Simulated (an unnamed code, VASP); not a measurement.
Ge3N4 in VASP and in the unnamed code

```
Ge N
1.0
     7.99111    0.00000    0.00000
    -3.99555    6.92050    0.00000
     0.00000    0.00000    3.05966
Ge N
6 8
Direct
  0.83081 0.23742 0.75000
  0.59339 0.83081 0.25000
  0.23742 0.40661 0.25000
  0.76258 0.59339 0.75000
  0.40661 0.16919 0.75000
  0.16919 0.76258 0.25000
  0.66667 0.33333 0.75000
  0.33333 0.66667 0.25000
  0.66956 0.97448 0.75000
  0.69508 0.66956 0.25000
  0.97448 0.30492 0.25000
  0.02552 0.69508 0.75000
  0.33044 0.02552 0.25000
  0.30492 0.33044 0.75000
```

Alike in both runs: functional LDA; k mesh 6 × 6 × 10; occupations gaussian, width 0.02 eV; no spin polarisation.

The unnamed code relaxed the structure, and its values are those at the end. VASP's run is a single point on that final structure, the one shown.

```csv
,VASP,unnamed code
version,VASP 6.6.1,unnamed code
potentials or method,"VASP PAW LDA potentials, release 64 (Ge_d, N)","scalar-relativistic, plane waves, PAW"
plane-wave cutoff (eV),600,420
valence electrons in the cell,124,124
```

VASP gave:

| Item | Value |
| --- | --- |
| gap on the k mesh at the Fermi level (eV) | 2.39 |
| least direct gap on the mesh (eV) | 2.39 |
| pressure (GPa) | 0.8 |
| rms of the force components (eV/Å) | 0.006 |

Q: Which values does the unnamed code return?

A: gap on the k mesh at the Fermi level (eV): 2.37; least direct gap on the mesh (eV): 2.37; pressure (GPa): 0.0; rms of the force components (eV/Å): 0.001.

LDA's correlation is that of Perdew and Zunger in VASP and of Perdew and Wang (1992) in the unnamed code.

Run times:

- unnamed code: 121 s of wall time on 4 threads of an Intel Xeon Platinum 8259CL (Skylake/Cascade Lake), started by `dft run input.yaml --threads 4 --pin off --max-ram 10240MiB --backend cpu --events-out ev --progress --plain --runs-dir out`.

Each run was timed once on a shared host, so it is rough. The unnamed code's time covers its whole relaxation, of 7 steps. The unnamed code was a development build. These times show the scale of the cost.
